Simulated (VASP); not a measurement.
A run of VASP 6.6.1 is set up as follows.

INCAR

```
PREC = Accurate ; ENCUT = 600
EDIFF = 1E-6 ; ISMEAR = 0
SIGMA = 0.02 ; LREAL = F
LASPH = T ; NELM = 120
ALGO = Normal ; ISIF = 2
LWAVE = F ; LCHARG = F
GGA = PE ; NBANDS = 16
GGA_COMPAT = F
```

File KPOINTS:

```
Automatic mesh
0
Gamma
  8 8 8
```

POSCAR

```
CuI
1.0
    0.0000000000      3.0315000000      3.0315000000
    3.0315000000      0.0000000000      3.0315000000
    3.0315000000      3.0315000000      0.0000000000
Cu I
1 1
Direct
    0.2500000000      0.2500000000      0.2500000000
    0.0000000000      0.0000000000      0.0000000000
```

Potentials or basis: VASP PAW PBE potentials, release 64 (Cu, I).

Command:

```bash
$ cat potpaw_PBE.64/Cu/POTCAR potpaw_PBE.64/I/POTCAR > POTCAR
$ mpirun -np 1 vasp_std > vasp.out
```

**Question.** Predict the pressure.

**Answer.** 0.3 GPa.

**Question.** What does it give for the band gap on the k mesh?

**Answer.** 1.14 eV.

Caveat: spin-orbit coupling is left out, which moves the levels of the heavy elements. PBE gaps usually lie below the measured ones, often by a third to a half.

Time and hardware: the PBE single point behind this (2 atoms in its input) took 35 s on one MPI rank of Intel Xeon 8481C. The host was shared, so the time is rough.
